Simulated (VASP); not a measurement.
Runs of VASP 6.6.1 on AlBP2. It takes space group P-4m2 (No. 115, tetragonal). Conventional cell: a = 3.492 Å, b = 3.492 Å, c = 5.214 Å, α = 90.00°, β = 90.00°, γ = 90.00°. Within 2.7 Å of B (site symmetry -4m2) lie 4 P at 2.06 Å. P (site symmetry 2mm) has 2 B at 2.06 Å and 2 Al at 2.31 Å within 2.7 Å. Within 3.1 Å of Al (site symmetry -4m2) lie 4 P at 2.31 Å. 

```tsv
level	k mesh	cutoff (eV)	smearing	grid for exact exchange (PRECFOCK)	share of exact exchange	screening parameter	gap on the mesh (eV)	pressure (GPa)	largest force (eV/Å)
PBEsol+D4	6 × 6 × 4	500	gaussian 0.01 eV	-	-	-	0.66	-2.9	0.22
HSE06	4 × 4 × 2	420	gaussian 0.01 eV	Normal	0.25	0.2079 1/Å	1.54	(a)	0.13
PBEsol	3 × 3 × 3	500	gaussian 0.01 eV	-	-	-	0.63	(b)	0.26
PBE-based screened hybrid with 15 % exact exchange	4 × 4 × 2	420	gaussian 0.01 eV	Normal	0.15	0.5 1/Å	0.97	0.6	0.17
PBEsol	6 × 6 × 4	500	gaussian 0.01 eV	-	-	-	0.66	-1.1	0.23
PBEsol	6 × 6 × 4	500	methfessel-paxton 0.05 eV	-	-	-	0.66	-1.1	0.23
```

Alike in all rows: task single point; potentials or basis VASP PAW PBE potentials, release 64 (B, P, Al); no spin polarisation; cell as given.

Question: Fill in the values left out.

Answer: (a) -0.8; (b) 0.1.

Caveats: some runs use coarse meshes; the PAW data sets were made with another functional, which shifts forces and pressure a little; semilocal functionals underestimate gaps, and a narrow one can read as zero (at least some runs).

A k mesh can miss the band edges.

Timing: 6 timed runs behind this (inputs of 4 atoms) needed 6.6 s to 5.1 min of wall time each (median 45 s), on one MPI rank of Intel Xeon (Emerald Rapids) or Intel Xeon 8481C. Among them: PBEsol single point (3 runs), 6.6 to 55 s each; PBEsol+D4 single point, 35 s; HSE06 single point, 5.1 min. Launch command: `mpirun -np 1 vasp_std > vasp.out`. Each time covers all that its run computed. The hosts were shared with other jobs, which can slow a run.
